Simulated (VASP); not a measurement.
# Cu (P1) in VASP: further runs

The runs below take Cu through single point, with LDA.

Everything below comes from runs of VASP 6.6.1. Logs are shortened: lines on timing, memory, paths and dates and some standing lists are left out, and cuts for length are marked.

## 1. The cell of the first run

The typed cell holds 4 atoms: a = 2.531 Å, b = 2.531 Å, c = 8.262 Å, α = 90.00°, β = 90.00°, γ = 120.00°.

## 2. Single point, LDA

INCAR reads:

```
SYSTEM = Cu
PREC = Accurate
ENCUT = 820
EDIFF = 1E-6
ISMEAR = -1
SIGMA = 0.1
LREAL = .False.
LASPH = .True.
NELM = 120
ALGO = Normal
ISIF = 2
LWAVE = .False.
LCHARG = .True.
GGA = CA
LELF = .True.
LVHAR = .True.
NBANDS = 46
GGA_COMPAT = .False.
```

KPOINTS reads:

```
Automatic mesh
0
Gamma
  7 7 2
  0 0 0
```

POSCAR reads:

```
Cu
1.0
    2.5307600000      0.0000000000      0.0000000000
   -1.2653800000      2.1917100000      0.0000000000
    0.0000000000      0.0000000000      8.2618200000
Cu
4
Direct
    0.9925800000      0.9985900000      0.9998000000
    0.3303222115      0.6569400000      0.2506100000
    0.0082400000      0.0061200000      0.5010500000
    0.6724400000      0.3369600000      0.7519600000
```

Potentials or basis: VASP PAW LDA potentials, release 64 (Cu_sv_GW).

On the command line:

```
cat potpaw_LDA.64/Cu_sv_GW/POTCAR > POTCAR
mpirun -np 1 vasp_std > vasp.out
```

OUTCAR:

```text
SYSTEM = Cu
   PREC = Accurate
   ENCUT = 820
   EDIFF = 1E-6
   ISMEAR = -1
   LREAL = .False.
   LASPH = .True.
   NELM = 120
   ISIF = 2
   GGA = CA

 ion  position               nearest neighbor table
   1  0.993  0.999  1.000-   4 2.51   4 2.51   2 2.53   2 2.53   4 2.53   2 2.55
   2  0.330  0.657  0.251-   3 2.51   1 2.53   1 2.53   3 2.54   3 2.55   1 2.55
   3  0.008  0.006  0.501-   2 2.51   4 2.53   4 2.54   2 2.54   4 2.54   2 2.55
   4  0.672  0.337  0.752-   1 2.51   1 2.51   1 2.53   3 2.53   3 2.54   3 2.54

  LATTYP: Found a hexagonal cell.
 ALAT       =     2.5307600000
 C/A-ratio  =     3.2645608434

  Lattice vectors:

 A1 = (   2.5307600000,   0.0000000000,   0.0000000000)
 A2 = (  -1.2653800000,   2.1917100000,   0.0000000000)
 A3 = (   0.0000000000,   0.0000000000,   8.2618200000)

Analysis of symmetry for initial positions (statically):
=====================================================================
 Subroutine PRICEL returns:
 Original cell was already a primitive cell.

 Routine SETGRP: Setting up the symmetry group for a
 hexagonal supercell.

 Subroutine GETGRP returns: Found  1 space group operations
 (whereof  1 operations were pure point group operations)
 out of a pool of 24 trial point group operations.

The static configuration has the point symmetry C_1 .

Analysis of symmetry for dynamics (positions and initial velocities):
=====================================================================
 Subroutine PRICEL returns:
 Original cell was already a primitive cell.

 Routine SETGRP: Setting up the symmetry group for a
 hexagonal supercell.

 Subroutine GETGRP returns: Found  1 space group operations
 (whereof  1 operations were pure point group operations)
 out of a pool of 24 trial point group operations.

The dynamic configuration has the point symmetry C_1 .

 Subroutine INISYM returns: Found  1 space group operations
 (whereof  1 operations are pure point group operations),
 and found     1 'primitive' translations

----------------------------------------------------------------------------------------

                                     Primitive cell

  volume of cell :      45.8258

  direct lattice vectors                    reciprocal lattice vectors
     2.530760000  0.000000000  0.000000000     0.395138219  0.228132372  0.000000000
    -1.265380000  2.191710000  0.000000000     0.000000000  0.456264743  0.000000000
     0.000000000  0.000000000  8.261820000     0.000000000  0.000000000  0.121038706

  length of vectors
     2.530760000  2.530766538  8.261820000     0.456265922  0.456264743  0.121038706

  position of ions in fractional coordinates (direct lattice)
     0.992580000  0.998590000  0.999800000
     0.330322211  0.656940000  0.250610000
     0.008240000  0.006120000  0.501050000
     0.672440000  0.336960000  0.751960000

  ion indices of the primitive-cell ions
   primitive index   ion index
                 1           1
                 2           2
                 3           3
                 4           4

----------------------------------------------------------------------------------------

 KPOINTS: Automatic mesh

Automatic generation of k-mesh.
 Grid dimensions read from file:
 generate k-points for:    7    7    2

 Generating k-lattice:

  Cartesian coordinates                     Fractional coordinates (reciprocal lattice)
     0.056448317  0.032590339  0.000000000     0.142857143 -0.000000000  0.000000000
     0.000000000  0.065180678  0.000000000     0.000000000  0.142857143  0.000000000
     0.000000000  0.000000000  0.060519353     0.000000000  0.000000000  0.500000000

  Length of vectors
     0.065180846  0.065180678  0.060519353

  Shift w.r.t. Gamma in fractional coordinates (k-lattice)
     0.000000000  0.000000000  0.000000000

 Subroutine IBZKPT returns following result:
 ===========================================

 Found     50 irreducible k-points:

 Following reciprocal coordinates:
            Coordinates               Weight
  0.000000  0.000000  0.000000      1.000000
  0.142857  0.000000  0.000000      2.000000
  0.000000  0.142857  0.000000      2.000000
 -0.142857  0.142857  0.000000      2.000000
  0.285714  0.000000  0.000000      2.000000
  0.000000  0.285714  0.000000      2.000000
[... 16 lines left out ...]
  0.285714  0.285714  0.000000      2.000000
 -0.285714 -0.428571  0.000000      2.000000
 [... further k-points ...]
   k-points           NKPTS =     50   k-points in BZ     NKDIM =     50   number of bands    NBANDS=     46
   number of dos      NEDOS =    301   number of ions     NIONS =      4
   total plane-waves  NPLWV =  46080
   dimension x,y,z NGX =    24 NGY =   24 NGZ =   80
   dimension x,y,z NGXF=    48 NGYF=   48 NGZF=  160
   ions per type =               4
   NGX,Y,Z   is equivalent  to a cutoff of  15.77, 15.77, 16.10 a.u.
   NGXF,Y,Z  is equivalent  to a cutoff of  31.53, 31.53, 32.20 a.u.
 SYSTEM =  Cu
   PREC   = accura    normal or accurate (medium, high low for compatibility)
   ISTART =      0    job   : 0-new  1-cont  2-samecut
   ICHARG =      2    charge: 1-file 2-atom 10-const
   ISPIN  =      1    spin polarized calculation?
   LNONCOLLINEAR =      F non collinear calculations
   LSORBIT =      F    spin-orbit coupling
   LASPH  =      T    aspherical Exc in radial PAW
   ENCUT  =  820.0 eV  60.27 Ry    7.76 a.u.   5.91  5.91 19.29*2*pi/ulx,y,z
   NELM   =    120;   NELMIN=  2; NELMDL= -5     # of ELM steps
   EDIFF  = 0.1E-05   stopping-criterion for ELM
   LREAL  =      F    real-space projection
   EDIFFG = 0.1E-04   stopping-criterion for IOM
   NSW    =      0    number of steps for IOM
   IBRION =     -1    ionic relax: 0-MD 1-quasi-New 2-CG
   NFREE  =      0    steps in history (QN), initial steepest desc. (CG)
   ISIF   =      2    stress and relaxation
   ISYM   =      2    0-nonsym 1-usesym 2-fastsym
   POTIM  = 0.5000    time-step for ionic-motion
   TEBEG  =    0.0;   TEEND  =   0.0 temperature during run
   PSTRESS=    0.0 pullay stress
   NELECT =      76.0000    total number of electrons
   NUPDOWN=      -1.0000    fix difference up-down
   EMIN   =  10.00;   EMAX   =-10.00  energy-range for DOS
   EFERMI =   0.00;   METHOD = LEGACY
   ISMEAR =    -1;   SIGMA  =   0.10  broadening in eV -4-tet -1-fermi 0-gaus
   EFERMI_NEDOS =   21; number of points for ismear=-14 and -15
   IALGO  =     38    algorithm
   IMIX   =      4    mixing-type and parameters
     AMIX     =   0.40;   BMIX     =  1.00
     AMIX_MAG =   1.60;   BMIX_MAG =  1.00
  volume/ion in A,a.u.               =      11.46        77.31
  Fermi-wavevector in a.u.,A,eV,Ry     =   1.937802  3.661915 51.090927  3.755077
  Thomas-Fermi vector in A             =   2.968306
   LORBIT       =      0    0 simple, 1 ext, 2 COOP (PROOUT), +10 PAW based schemes
   GGA     = CA    functional components
   LHFCALC =     F    Hartree Fock is set to
   AEXX    =    0.0000 exact exchange contribution
   IVDW    =     0    specifies the selected vdW correction
   LEPSILON=     F    determine dielectric tensor
   LRPA    =     F    only Hartree local field effects (RPA)
 non-spin polarized calculation
  energy-cutoff  :      820.00
  volume of cell :       45.83
 maximum number of plane-waves:      2466
   NGX = 11   NGY = 11   NGZ = 39

 number of electron      76.0000010 magnetization

 Free energy of the ion-electron system (eV)
  ---------------------------------------------------
  ext. energy  EPLUGINS =         0.00000000
  ---------------------------------------------------
  free energy    TOTEN  =       -19.45226498 eV

  energy without entropy =      -19.42072116  energy(sigma->0) =      -19.43649307

 E-fermi :   7.5263     XC(G=0): -14.0202

 val. band max:        7.5030877597   @ k =   0.0000   0.4286   0.0000
 cond. band min:       7.5333170111   @ k =  -0.4286   0.4286   0.0000
 fundamental gap:      0.0302292514
 Fermi energy:         7.5262529141

 k-point     1 :       0.0000    0.0000    0.0000
  band No.  band energies     occupation
      1    -104.0182      2.00000
      2    -104.0060      2.00000
      3    -103.9992      2.00000
      4    -103.9865      2.00000
      5     -62.0389      2.00000
      6     -61.9774      2.00000
[... 38 lines left out ...]
     45      29.7370      0.00000
     46      29.9463      0.00000

 k-point     2 :       0.1429    0.0000    0.0000
  band No.  band energies     occupation
      1    -104.0156      2.00000
      2    -104.0037      2.00000
      3    -103.9972      2.00000
      4    -103.9845      2.00000
      5     -62.0311      2.00000
      6     -61.9785      2.00000
[... 38 lines left out ...]
     45      25.1348      0.00000
     46      25.3482      0.00000

 k-point     3 :       0.0000    0.1429    0.0000
  band No.  band energies     occupation
      1    -104.0156      2.00000
      2    -104.0037      2.00000
      3    -103.9972      2.00000
      4    -103.9846      2.00000
      5     -62.0308      2.00000
      6     -61.9787      2.00000
[... 38 lines left out ...]
     45      25.1532      0.00000
     46      25.5351      0.00000

 k-point     4 :      -0.1429    0.1429    0.0000
  band No.  band energies     occupation
      1    -104.0156      2.00000
      2    -104.0037      2.00000
      3    -103.9972      2.00000
      4    -103.9845      2.00000
      5     -62.0310      2.00000
      6     -61.9786      2.00000
[... 920 lines left out ...]
     45      17.0084      0.00000
     46      18.1963      0.00000

 k-point    23 :       0.2857    0.2857    0.0000
  band No.  band energies     occupation
      1    -104.0036      2.00000
      2    -103.9922      2.00000
      3    -103.9887      2.00000
      4    -103.9760      2.00000
      5     -62.0124      2.00000
      6     -62.0019      2.00000
[... 38 lines left out ...]
     45      15.4770      0.00000
     46      16.9740      0.00000

 k-point    24 :      -0.2857   -0.4286    0.0000
  band No.  band energies     occupation
      1    -104.0035      2.00000
      2    -103.9923      2.00000
      3    -103.9886      2.00000
      4    -103.9760      2.00000
      5     -62.0131      2.00000
      6     -62.0027      2.00000
[... 38 lines left out ...]
     45      15.4745      0.00000
     46      17.0235      0.00000

 [... further k-points ...]

------------------------ aborting loop because EDIFF is reached ----------------------------------------

  FORCE on cell =-STRESS in cart. coord.  units (eV):
  Direction    XX          YY          ZZ          XY          YZ          ZX
  --------------------------------------------------------------------------------------
  -------------------------------------------------------------------------------------
  Total       -2.9926128     -2.8605647     -2.8953915     -0.0165119     -0.0029171      0.0052993
  in kB     -104.6288204   -100.0121088   -101.2297348     -0.5772934     -0.1019872      0.1852777
  external PRESSURE =    -101.9568880 kB  Pullay stress =       0.0000000 kB

 VOLUME and BASIS-vectors are now :
 -----------------------------------------------------------------------------
  energy-cutoff  :      820.00
  volume of cell :       45.83
      direct lattice vectors                 reciprocal lattice vectors
     2.530760000  0.000000000  0.000000000     0.395138219  0.228132372  0.000000000
    -1.265380000  2.191710000  0.000000000     0.000000000  0.456264743  0.000000000
     0.000000000  0.000000000  8.261820000     0.000000000  0.000000000  0.121038706

 POSITION                                       TOTAL-FORCE (eV/Angst)
 -----------------------------------------------------------------------------------
      1.24839      2.18862      8.26017         0.035886     -0.006179      0.092055
      0.00469      1.43982      2.07049        -0.010528      0.038494     -0.004252
      0.01311      0.01341      4.13958        -0.006325     -0.030914      0.007461
      1.27540      0.73852      6.21256        -0.019033     -0.001401     -0.095264
 -----------------------------------------------------------------------------------
    total drift:                               -0.000547     -0.000991     -0.002054

  FREE ENERGIE OF THE ION-ELECTRON SYSTEM (eV)
  ---------------------------------------------------
  free  energy   TOTEN  =       -19.4522649800 eV

  energy  without entropy=      -19.4207211633  energy(sigma->0) =      -19.43649307
```

Run time: 3 min. Hardware: 1 thread of Intel Xeon 6975P-C (Granite Rapids), shared host; peak memory 0.28 GiB.

Results:

| Item | Value |
| --- | --- |
| Free energy | -19.4523 eV |
| Pressure | -10.2 GPa |
| Largest force | 0.099 eV/Å |
| Band gap on the k mesh | zero (bands 38 and 39 overlap by 4.26 eV) |

Forces on the atoms (eV/Å):
```
Cu   0.036 -0.006  0.092
Cu  -0.011  0.038 -0.004
Cu  -0.006 -0.031  0.007
Cu  -0.019 -0.001 -0.095
```

Stress tensor (GPa, compression positive):
```
-10.46  -0.06   0.02
 -0.06 -10.00  -0.01
  0.02  -0.01 -10.12
```

Caveat: the k points lie up to 0.41 Å⁻¹ apart, too coarse for converged energies and pressures of a metal.

## 3. Single point, LDA

INCAR reads:

```
SYSTEM = Cu
  ALGO = Normal
  EDIFF = 1E-6
  ENCUT = 820
  GGA_COMPAT = .False.
  ISIF = 2
  ISMEAR = -1
  LASPH = .True.
  LCHARG = .True.
  LELF = .True.
  LREAL = .False.
  LVHAR = .True.
  LWAVE = .False.
  NBANDS = 46
  NELM = 120
  PREC = Accurate
  SIGMA = 0.1
```

KPOINTS reads:

```
k-points
0
Gamma
  7 7 2
  0 0 0
```

POSCAR: that of step 2 with these lines changed.

```diff
@@ -9,3 +9,3 @@
     0.9925800000      0.9985900000      0.9998000000
-    0.3303222115      0.6569400000      0.2506100000
+    0.3240000000      0.6569400000      0.2506100000
     0.0082400000      0.0061200000      0.5010500000
```

Potentials or basis: VASP PAW LDA potentials, release 64 (Cu_sv_GW).

On the command line:

```
cat potpaw_LDA.64/Cu_sv_GW/POTCAR > POTCAR
mpirun -np 1 vasp_std > vasp.out
```

It took 8.4 min on 1 thread of AMD EPYC 7R43 (Zen 3), shared host; peak memory 0.25 GiB.

It converged, with:

- Free energy: -19.4523 eV
- Pressure: -10.0 GPa
- Largest force: 0.096 eV/Å
- Band gap on the k mesh: zero (bands 38 and 39 overlap by 4.26 eV)

Forces on the atoms (eV/Å):
```
Cu   0.025 -0.006  0.092
Cu   0.010  0.039 -0.005
Cu  -0.017 -0.031  0.008
Cu  -0.017 -0.002 -0.095
```

Stress tensor (GPa, compression positive):
```
-10.25  -0.18   0.02
 -0.18  -9.79   0.00
  0.02   0.00  -9.90
```

Levels at points of the mesh, in eV from the Fermi level:
| k point | band 34 | band 35 | band 36 | band 37 | band 38 | band 39 | band 40 | band 41 | band 42 | band 43 |
| --- | --- | --- | --- | --- | --- | --- | --- | --- | --- | --- |
| (0.00, 0.00, 0.00) | -2.15 | -2.14 | -1.96 | -1.95 | -1.67 | -1.64 | -1.07 | 3.92 | 12.68 | 12.77 |
| (0.00, 0.00, 0.50) | -2.27 | -2.26 | -2.23 | -1.80 | -1.79 | -1.78 | -1.77 | 7.05 | 7.12 | 19.14 |

Caveat: the k points lie up to 0.41 Å⁻¹ apart, too coarse for converged energies and pressures of a metal.

The gap in the log of VASP goes by the Fermi energy; the results here count the filled bands.